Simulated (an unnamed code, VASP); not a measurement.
Li8HF8 in VASP and in the unnamed code

The input INCAR:

```
PREC = Accurate ; ENCUT = 520
EDIFF = 1E-7 ; ISMEAR = 0
SIGMA = 0.02 ; LREAL = Auto
LASPH = True ; NELM = 150
ALGO = Normal ; ISIF = 2
LWAVE = False ; LCHARG = False
ISPIN = 2 ; MAGMOM = 0 0 0 0 0 0 0 0 0 0 0 0 0 0 0 0 1
LORBIT = 11 ; GGA = PE
IBRION = 2 ; NSW = 80
EDIFFG = -0.02 ; KPAR = 2
```

Contents of KPOINTS:

```
regular mesh
0
Gamma
  2 2 2
```

POSCAR

```
Li8HF8
1.0
   -4.0681815568      4.0681815568      0.0000000000
    0.0000000000      4.0681815568     -4.0681815568
   -4.0681815568      0.0000000000     -4.0681815568
Li F H
8 8 1
Direct
    0.0000000000      0.0000000000      0.5000000000
    0.0000000000      0.5000000000      0.5000000000
    0.0000000000      0.0000000000      0.0000000000
    0.0000000000      0.5000000000      0.0000000000
    0.5000000000      0.0000000000      0.5000000000
    0.5000000000      0.5000000000      0.5000000000
    0.5000000000      0.0000000000      0.0000000000
    0.5000000000      0.5000000000      0.0000000000
    0.2500000000      0.7500000000      0.7500000000
    0.2500000000      0.2500000000      0.7500000000
    0.2500000000      0.7500000000      0.2500000000
    0.2500000000      0.2500000000      0.2500000000
    0.7500000000      0.7500000000      0.7500000000
    0.7500000000      0.2500000000      0.7500000000
    0.7500000000      0.7500000000      0.2500000000
    0.7500000000      0.2500000000      0.2500000000
    0.1266329249      0.1026243164      0.6167217124
```

Input for the unnamed code:

```yaml
crystal:
  lattice:
    - [-4.0681815568, 4.0681815568, 0.0]
    - [0.0, 4.0681815568, -4.0681815568]
    - [-4.0681815568, 0.0, -4.0681815568]
  atoms:
    - { symbol: Li, position: [0.0, 0.0, 0.5] }
    - { symbol: Li, position: [0.0, 0.5, 0.5] }
    - { symbol: Li, position: [0.0, 0.0, 0.0] }
    - { symbol: Li, position: [0.0, 0.5, 0.0] }
    - { symbol: Li, position: [0.5, 0.0, 0.5] }
    - { symbol: Li, position: [0.5, 0.5, 0.5] }
    - { symbol: Li, position: [0.5, 0.0, 0.0] }
    - { symbol: Li, position: [0.5, 0.5, 0.0] }
    - { symbol: F, position: [0.25, 0.75, 0.75] }
    - { symbol: F, position: [0.25, 0.25, 0.75] }
    - { symbol: F, position: [0.25, 0.75, 0.25] }
    - { symbol: F, position: [0.25, 0.25, 0.25] }
    - { symbol: F, position: [0.75, 0.75, 0.75] }
    - { symbol: F, position: [0.75, 0.25, 0.75] }
    - { symbol: F, position: [0.75, 0.75, 0.25] }
    - { symbol: F, position: [0.75, 0.25, 0.25] }
    - { symbol: H, position: [0.1266329249, 0.1026243164, 0.6167217124], spin: 1.0 }
basis:
  ecutwfc: 420
  xc_grid: 2
kpoints:
  mp_grid: { grid: [2, 2, 2], shift: [0.0, 0.0, 0.0] }
hamiltonian:
  xc: pbe
scf:
  occupations: { method: gaussian, width: 0.02 }
output:
  forces: true
  stress: false
  eigenvalues: true
  populations: true
  write_density: true
  write_potential: true
  elf: true
  volumetric_format: npy
magnetization:
  spin_polarized: true
relax:
  adjacent_minimum: "off"
  f_tol: 0.02
  max_steps: 60
```

Alike in both runs: task relaxation of the atoms; functional PBE; k mesh 2 × 2 × 2; occupations gaussian, width 0.02 eV; collinear spin.

```csv
,VASP,unnamed code
version,VASP 6.6.1,unnamed code
potentials or method,"VASP PAW PBE potentials, release 64 (Li_sv, F, H)","scalar-relativistic, plane waves, PAW"
plane-wave cutoff (eV),520,420
valence electrons in the cell,81,81
```

The unnamed code gave:

- gap on the k mesh at the Fermi level, each at its own relaxed structure (eV): 1.60
- net moment per atom (μB): 0.06
- size of the moment on the site where the two differ most (μB): 0.53

What did VASP give for the same quantities?

gap on the k mesh at the Fermi level, each at its own relaxed structure (eV): 1.59; net moment per atom (μB): 0.06; size of the moment on the site where the two differ most (μB): 0.35.

Site moments also hang on the region over which each program counts them.

The k mesh is coarse, so the values compare programs but aren't converged. Noted on VASP's run: the cutoff is under 1.25 times that of the potentials, so the pressure is a little rough.

Time and hardware:

|  | VASP | unnamed code |
| --- | --- | --- |
| wall time | not given | 10 s |
| run on | 2 cores (one MPI rank each) | 4 threads |
| processor | Intel Xeon Platinum 8488C (Sapphire Rapids) | Arm Neoverse V2 |
| launch command | `mpirun -np 2 vasp_std > vasp.out` | `dft run input.yaml --threads 4 --pin off --max-ram 8192MiB --backend cpu --events-out ev --progress --plain --runs-dir out` |

Each run was timed once on a host shared with other jobs, which can slow it. The unnamed code's time covers its whole relaxation, of 5 steps. The unnamed code was a development build. These times show the scale of the cost.
